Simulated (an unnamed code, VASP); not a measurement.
**Two plane-wave programs on TiO**

```xyz
6
Lattice="4.9891 0.0000 0.0000 -2.4945 4.3207 0.0000 0.0000 0.0000 2.8733" Properties=species:S:1:pos:R:3 pbc="T T T"
Ti    2.4945    1.4402    1.4367
Ti    0.0000    2.8805    1.4367
Ti    0.0000    0.0000    0.0000
O     1.5106    2.6164    0.0000
O     1.9679    0.0000    0.0000
O    -0.9839    1.7043    0.0000
```

Alike in both runs: task single point; functional PBEsol; k mesh 12 × 12 × 12; occupations gaussian, width 0.01 eV; no spin polarisation.

|  | VASP | unnamed code |
| --- | --- | --- |
| version | VASP 6.6.1 | unnamed code |
| potentials or method | VASP PAW PBE potentials, release 64 (Ti_sv, O) | scalar-relativistic, plane waves, PAW |
| plane-wave cutoff (eV) | 520 | 420 |
| valence electrons in the cell | 54 | 54 |

```tsv
	VASP	unnamed code	unnamed code less VASP
gap on the k mesh at the Fermi level (eV)	none	none	-
pressure (GPa)	-5.1	-5.8	-0.71
traceless stress, the component that is largest in VASP (GPa)	-1.32	-1.27	+0.055
rms of the force components (eV/Å)	0.007	0.011	+0.0047
```

VASP's potentials were made for PBE, not for PBEsol. Atom by atom the forces differ by 0.005 eV/Å (rms over components). A gap of «none» marks a metal or a gap that the smearing closes.

Cost of the runs:

- unnamed code: 41 s of wall time on 1 thread of an Intel Xeon at 2.5 GHz (Skylake/Cascade Lake), started by `dft run input.yaml --threads 1 --pin off --max-ram 2560MiB --backend cpu --events-out ev --progress --plain --runs-dir out`.

Each run was timed once on a host shared with other jobs, which can slow it. A run may also have computed things that aren't shown. The unnamed code was a development build. These times show the scale of the cost.
